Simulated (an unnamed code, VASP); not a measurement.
# Al4AsN3 in VASP and in the unnamed code

The input INCAR:

```
  PREC = Accurate
  ENCUT = 520
  EDIFF = 1E-6
  ISMEAR = -1
  SIGMA = 0.02
  LREAL = False
  LASPH = True
  NELM = 150
  ALGO = Normal
  ISIF = 2
  LWAVE = False
  LCHARG = False
  MAGMOM = 0 0 0 0 0 0 0 0 0 0 0 0 0 0 0 0 0 0 0 0 0 0 0 0
  LORBIT = 11
  LSORBIT = True
  GGA_COMPAT = False
  LORBMOM = True
  GGA = PE
  NBANDS = 50
  KPAR = 2
```

The input KPOINTS:

```
Automatic mesh
0
Gamma
  6 8 4
```

The input POSCAR:

```
Al4AsN3
1.0
    5.3251322112      0.0000000000      0.0299733079
    0.0000000000      3.3150388080      0.0000000000
    0.0316680561      0.0000000000      5.8250028397
N As Al
3 1 4
Direct
   -0.0082234805      0.0000000000      0.3156691673
   -0.0016899675      0.5000000000      0.8517209212
    0.4887873155      0.5000000000      0.1696350793
    0.5085440760      0.0000000000      0.6568462985
    0.3518332658      0.0000000000      0.2897461732
    0.3474608768      0.5000000000      0.8807246422
    0.8583644718      0.5000000000      0.1668583122
    0.9549234421      0.0000000000      0.6687994061
```

Input for the unnamed code:

```yaml
crystal:
  lattice:
    - [5.3251322112, 0.0, 0.0299733079]
    - [0.0, 3.315038808, 0.0]
    - [0.0316680561, 0.0, 5.8250028397]
  atoms:
    - { symbol: "N", position: [-0.0082234805, 0.0, 0.3156691673] }
    - { symbol: "N", position: [-0.0016899675, 0.5, 0.8517209212] }
    - { symbol: "N", position: [0.4887873155, 0.5, 0.1696350793] }
    - { symbol: As, position: [0.508544076, 0.0, 0.6568462985] }
    - { symbol: Al, position: [0.3518332658, 0.0, 0.2897461732] }
    - { symbol: Al, position: [0.3474608768, 0.5, 0.8807246422] }
    - { symbol: Al, position: [0.8583644718, 0.5, 0.1668583122] }
    - { symbol: Al, position: [0.9549234421, 0.0, 0.6687994061] }
kpoints:
  mp_grid: { grid: [6, 8, 4] }
  band_path:
    path:
      - [0.0, 0.0, 0.0]
      - [0.0, -0.5, 0.0]
      - [0.0, -0.5, -0.5]
      - [0.0, 0.0, -0.5]
      - [-0.5, 0.0, -0.5]
      - [-0.5, -0.5, -0.5]
      - [-0.5, -0.5, 0.0]
      - [-0.5, 0.0, 0.0]
      - [0.0, 0.0, -0.1]
      - [0.0, -0.05, 0.0]
    npoints: 1
hamiltonian:
  xc: pbe
scf:
  occupations: { method: fermi_dirac, width: 0.02 }
  n_extra_bands: 12
magnetization:
  noncollinear: true
  spin_orbit: true
output:
  forces: true
  stress: true
  eigenvalues: true
```

Alike in both runs: task single point; functional PBE; k mesh 6 × 8 × 4; occupations fermi-dirac, width 0.02 eV; non-collinear spin, spin-orbit coupling.

```csv
,VASP,unnamed code
version,VASP 6.6.1,unnamed code
potentials or method,"VASP PAW PBE potentials, release 64 (N, As, Al)","plane waves, PAW"
plane-wave cutoff (eV),520,420
valence electrons in the cell,32,42
```

|  | VASP | unnamed code | unnamed code less VASP |
| --- | --- | --- | --- |
| pressure (GPa) | 3.6 | 3.6 | -0.05 |
| traceless stress, the component that is largest in VASP (GPa) | -0.44 | -0.41 | +0.030 |
| rms of the force components (eV/Å) | 0.096 | 0.086 | -0.0101 |

Atom by atom the forces differ by 0.014 eV/Å (rms over components). The functional is the same, so the differences come from potentials, cutoffs and numerics. VASP's potentials hold 32 valence electrons a cell and the unnamed code's 42, so a difference there can come from the potentials and not from the codes.

Time and hardware:

|  | VASP | unnamed code |
| --- | --- | --- |
| wall time | not given | 44 s |
| run on | 2 cores (one MPI rank each) | 4 threads |
| processor | Intel Xeon 6975P-C (Granite Rapids) | Arm Neoverse V2 |
| launch command | `mpirun -np 2 vasp_ncl > vasp.out` | `dft run input.yaml --threads 4 --pin off --max-ram 6451MiB --backend cpu --events-out ev --progress --plain --runs-dir out` |

Each run was timed once on a shared host, so it is rough. A run may also have computed things that aren't shown. The unnamed code was a development build. These times show the scale of the cost.
